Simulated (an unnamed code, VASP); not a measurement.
# Two plane-wave programs on CdSe

File INCAR:

```
SYSTEM = CdSe
ALGO = Normal ; EDIFF = 1E-6
ENCUT = 520 ; GGA = PE
ISIF = 2 ; ISMEAR = -1
LASPH = .TRUE. ; LCHARG = .FALSE.
LREAL = .FALSE. ; LWAVE = .FALSE.
NBANDS = 26 ; NELM = 80
PREC = Accurate ; SIGMA = 0.02
```

Contents of KPOINTS:

```
k-points
0
G
  12 12 4
  0 0 0
```

POSCAR

```
CdSe
1.0
    4.3407184386      0.0000000000      0.0000000000
   -2.1703592193      3.7591724385      0.0000000000
    0.0000000000      0.0000000000      7.0766648688
Cd Se
2 2
Direct
    0.3333333333      0.6666666667      0.0045236758
    0.6666666667      0.3333333333      0.5045236758
    0.3333333333      0.6666666667      0.3804763242
    0.6666666667      0.3333333333      0.8804763242
```

Input for the unnamed code:

```yaml
crystal:
  lattice:
    - [4.3407184386, 0.0, 0.0]
    - [-2.1703592193, 3.7591724385, 0.0]
    - [0.0, 0.0, 7.0766648688]
  atoms:
    - { symbol: Cd, position: [0.3333333333, 0.6666666667, 0.0045236758] }
    - { symbol: Cd, position: [0.6666666667, 0.3333333333, 0.5045236758] }
    - { symbol: Se, position: [0.3333333333, 0.6666666667, 0.3804763242] }
    - { symbol: Se, position: [0.6666666667, 0.3333333333, 0.8804763242] }
kpoints:
  mp_grid: { grid: [12, 12, 4] }
  band_path:
    path:
      - [0.0, 0.0, 0.0]
      - [0.5, 0.0, 0.0]
      - [0.3333333333, 0.3333333333, 0.0]
      - [0.0, 0.0, 0.5]
      - [0.5, 0.0, 0.5]
      - [0.3333333333, 0.3333333333, 0.5]
    npoints: 1
hamiltonian:
  xc: pbe
scf:
  occupations: { method: fermi_dirac, width: 0.02 }
  n_extra_bands: 5
output:
  forces: true
  stress: true
  eigenvalues: true
```

Alike in both runs: task single point; functional PBE; k mesh 12 × 12 × 4; occupations fermi-dirac, width 0.02 eV; no spin polarisation.

```csv
,VASP,unnamed code
version,VASP 6.6.1,unnamed code
potentials or method,"VASP PAW PBE potentials, release 64 (Cd, Se)","plane waves, PAW"
plane-wave cutoff (eV),520,420
valence electrons in the cell,36,72
```

The unnamed code gave:

```
pressure (GPa) : 1.4
```

Q: What did VASP give for the same quantities?

A: Pressure (GPa): 1.7.

VASP's potentials hold 36 valence electrons a cell and the unnamed code's 72, so a difference there can come from the potentials and not from the codes.

Cost of the runs:

- unnamed code: 6.4 s of wall time on 4 threads of an Arm Neoverse V2, started by `dft run input.yaml --threads 4 --pin off --max-ram 4608MiB --backend cpu --events-out ev --progress --plain --runs-dir out`.

Each time is that of a single run on a host shared with other jobs, which can slow it. A run may also have computed things that aren't shown. The unnamed code was a development build.
